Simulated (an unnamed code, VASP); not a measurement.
# Two plane-wave programs on CO2

```
CELL_PARAMETERS angstrom
-1.95398 1.95398 2.96848
1.95398 -1.95398 2.96848
1.95398 1.95398 -2.96848
ATOMIC_POSITIONS crystal
C 0.00000 0.00000 0.00000
C 0.75000 0.25000 0.50000
O 0.37500 0.29247 0.41747
O 0.70753 0.12500 0.08253
O 0.87500 0.95753 0.58253
O 0.04247 0.62500 0.91747
```

Alike in both runs: functional r2SCAN; k mesh 8 × 8 × 8; occupations gaussian, width 0.1 eV; no spin polarisation.

The unnamed code relaxed the structure, and its values are those at the end. VASP's run is a single point on that final structure, the one shown.

|  | VASP | unnamed code |
| --- | --- | --- |
| version | VASP 6.6.1 | unnamed code |
| potentials or method | VASP PAW PBE potentials, release 64 (C_h, O_h) | scalar-relativistic, plane waves, PAW |
| plane-wave cutoff (eV) | 1480 | 500 |
| valence electrons in the cell | 32 | 32 |

```csv
,VASP,unnamed code,unnamed code less VASP
gap on the k mesh at the Fermi level (eV),8.57,8.60,+0.025
least direct gap on the mesh (eV),8.96,8.97,+0.018
pressure (GPa),-0.3,0.0,+0.33
rms of the force components (eV/Å),0.003,0.000,-0.0031
```

VASP's potentials were made for PBE, not for r2SCAN. With one functional, cell and mesh, what is left measures potentials, basis and numerics.

Cost of the runs:

- unnamed code: 46 s of wall time on 2 threads of an AMD EPYC 7R43 (Zen 3), started by `dft run input.yaml --threads 2 --pin off --max-ram 5120MiB --backend cpu --events-out ev --progress --plain --runs-dir out`.

Each run was timed once on a host shared with other jobs, which can slow it. The unnamed code's time covers its whole relaxation, of 8 steps. The unnamed code was a development build. These times show the scale of the cost.
